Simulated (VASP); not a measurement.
The system is InAs.

```
CELL_PARAMETERS angstrom
0.00000 3.05459 3.05459
3.05459 0.00000 3.05459
3.05459 3.05459 0.00000
ATOMIC_POSITIONS crystal
In 0.00000 0.00000 0.00000
As 0.25000 0.25000 0.25000
```

Base run:

```yaml
Program: VASP 6.6.1
Functional: PBE
Potentials_or_basis: VASP PAW PBE potentials, release 64 (In_d, As)
Cutoff: 520 eV
k_mesh: 6 × 6 × 6
Occupations: fermi-dirac, width 0.02 eV
Spin: no spin polarisation
```

Its results: band gap on the k mesh zero (filled and empty bands touch); pressure 2.1 GPa.

After a change of settings the same cell gave: band gap on the k mesh zero (filled and empty bands touch); pressure 9.3 GPa. Which change was it?
A. cutoff from 520 eV to 500 eV; spin from no spin polarisation to collinear spin, zero start; further incar settings from ALGO = Normal; EDIFF = 1e-06; NBANDS = 16 to ALGO = Normal; EDIFF = 1e-06; NBANDS = 20
B. functional from PBE to HSE06; k mesh from 6 × 6 × 6 to 4 × 4 × 4
C. cutoff from 520 eV to 500 eV; k mesh from 6 × 6 × 6 to 2 × 2 × 2
D. functional from PBE to PBE-based screened hybrid with 75 % exact exchange; k mesh from 6 × 6 × 6 to 4 × 4 × 4

C.

Caveats: some runs use coarse meshes; semilocal functionals underestimate gaps, and a narrow one can read as zero; spin-orbit coupling is left out, which moves the levels of the heavy elements.

Run times: 6 timed runs behind this (inputs of 2 atoms) needed 6.6 s to 10 min of wall time each (median 48 s), on one MPI rank of various Intel Xeon processors. Among them: PBE single point (4 runs), 6.6 to 57 s each; HSE06 single point, 8.3 min. Launch command: `mpirun -np 1 vasp_std > vasp.out`. Each time covers all that its run computed. The hosts were shared with other jobs, which can slow a run.
